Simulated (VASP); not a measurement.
Wanted: the native input for a VASP 6.6.1 run.

```yaml
Task: single point
Functional: PBE
Potentials_or_basis: VASP PAW PBE potentials, release 64 (O, La)
Cutoff: 520 eV
k_mesh: 12 × 12 × 1
Occupations: gaussian, width 0.05 eV
Spin: no spin polarisation
Dipole_correction: yes
Further_INCAR_settings: ALGO = Normal; EDIFF = 1e-06; NBANDS = 47; NELMDL = -8
```

The structure of La4O5 lies in POSCAR:

```
La4O5
1.0
    3.9524619128      0.0000000000      0.0000000000
   -1.9762309564      3.4229324240      0.0000000000
    0.0000000000      0.0000000000     29.5010985414
O La
5 4
Direct
    0.3333333333      0.6666666667      0.2105942633
    0.0000000000      0.0000000000      0.2832783240
    0.6666666667      0.3333333333      0.3568379766
    0.3333333333      0.6666666667      0.4178127693
    0.0000000000      0.0000000000      0.4926631467
    0.6666666667      0.3333333333      0.2312909365
    0.3333333333      0.6666666667      0.3344447403
    0.6666666667      0.3333333333      0.4402863106
    0.3333333333      0.6666666667      0.5402540319
```

These files were run (other wordings do the same):

INCAR

```
SYSTEM = La4O5
PREC = Accurate
ENCUT = 520
EDIFF = 1E-6
ISMEAR = 0
SIGMA = 0.05
LREAL = .False.
LASPH = .True.
NELM = 200
ALGO = Normal
ISIF = 2
LWAVE = .False.
LCHARG = .False.
LDIPOL = .True.
IDIPOL = 3
DIPOL = 0.5 0.5 0.367
GGA = PE
NBANDS = 47
GGA_COMPAT = .False.
LMAXMIX = 6
NELMDL = -8
```

KPOINTS

```
Automatic mesh
0
Gamma
  12 12 1
  0 0 0
```

Potentials or basis: VASP PAW PBE potentials, release 64 (O, La).

Command:

```bash
$ cat potpaw_PBE.64/O/POTCAR potpaw_PBE.64/La/POTCAR > POTCAR
$ mpirun -np 1 vasp_std > vasp.out
```

It gave:

| Item | Value |
| --- | --- |
| Largest force | 0.041 eV/Å |
| Band gap on the k mesh | zero (bands 37 and 38 overlap by 0.29 eV) |

Caveat: spin-orbit coupling is left out, which moves the levels of the heavy elements.

Wall time 51 min on 1 thread of Oxide Virtual Turin-like Processor, on a shared host, peak memory 0.63 GiB.
